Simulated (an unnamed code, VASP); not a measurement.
AgI2 in VASP and in the unnamed code

```
Ag I
1.0
     5.60064    0.00000    0.00000
    -2.80032    4.85029    0.00000
     0.00000    0.00000    3.97225
Ag I
1 2
Direct
  0.00000 0.00000 0.00000
  0.33333 0.66667 0.50000
  0.66667 0.33333 0.50000
```

Alike in both runs: functional PBE; k mesh 6 × 6 × 4; occupations gaussian, width 0.1 eV; no spin polarisation.

The unnamed code relaxed the structure, and its values are those at the end. VASP's run is a single point on that final structure, the one shown.

|  | VASP | unnamed code |
| --- | --- | --- |
| version | VASP 6.6.1 | unnamed code |
| potentials or method | VASP PAW PBE potentials, release 64 (Ag, I), cutoff 520 eV | scalar-relativistic, plane waves, PAW |
| valence electrons in the cell | 25 | 53 |

```csv
,VASP,unnamed code,unnamed code less VASP
gap on the k mesh at the Fermi level (eV),none,none,-
pressure (GPa),0.1,0.2,+0.03
```

A gap of «none» marks a metal or a gap that the smearing closes. VASP's potentials hold 25 valence electrons a cell and the unnamed code's 53, so a difference there can come from the potentials and not from the codes.

The k mesh is coarse, so the values compare programs but aren't converged. Neither program's run includes spin-orbit coupling.

Run times:

- unnamed code: 43 s of wall time on 1 thread of an Arm Neoverse V2, started by `dft run input.yaml --threads 1 --pin off --max-ram 2560MiB --backend cpu --events-out ev --progress --plain --runs-dir out`.

Each run was timed once on a host shared with other jobs, which can slow it. The unnamed code's time covers its whole relaxation, of 10 steps. The unnamed code was a development build.
